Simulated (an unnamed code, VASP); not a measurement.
## CdO in VASP and in the unnamed code

```xyz
2
Lattice="0.0000 2.3651 2.3651 2.3651 0.0000 2.3651 2.3651 2.3651 0.0000" Properties=species:S:1:pos:R:3 pbc="T T T"
Cd    0.0000    0.0000    0.0000
O     2.3651    2.3651    2.3651
```

Alike in both runs: task single point; functional LDA; k mesh 10 × 10 × 10; occupations fermi-dirac, width 0.05 eV; no spin polarisation.

```csv
,VASP,unnamed code
version,VASP 6.6.1,unnamed code
potentials or method,"VASP PAW LDA potentials, release 64 (Cd, O)",unnamed-code PAW
plane-wave cutoff (eV),600,420
valence electrons in the cell,18,26
```

```csv
,VASP,unnamed code,unnamed code less VASP
gap on the k mesh at the Fermi level (eV),none,none,-
pressure (GPa),-7.2,-8.6,-1.39
```

LDA's correlation is that of Perdew and Zunger in VASP and of Perdew and Wang (1992) in the unnamed code. A gap of «none» marks a metal or a gap that the smearing closes. VASP's potentials hold 18 valence electrons a cell and the unnamed code's 26, so a difference there can come from the potentials and not from the codes.

Cost of the runs:

- unnamed code: 1.2 s of wall time on 1 thread of an Intel Xeon at 2.3 GHz, started by `dft run input.yaml --threads 1 --pin off --max-ram 3584MiB --backend cpu --events-out ev --progress --plain --runs-dir out`.

Each time is that of a single run on a host shared with other jobs, which can slow it. A time includes anything else that the run computed. The unnamed code was a development build. These times show the scale of the cost.
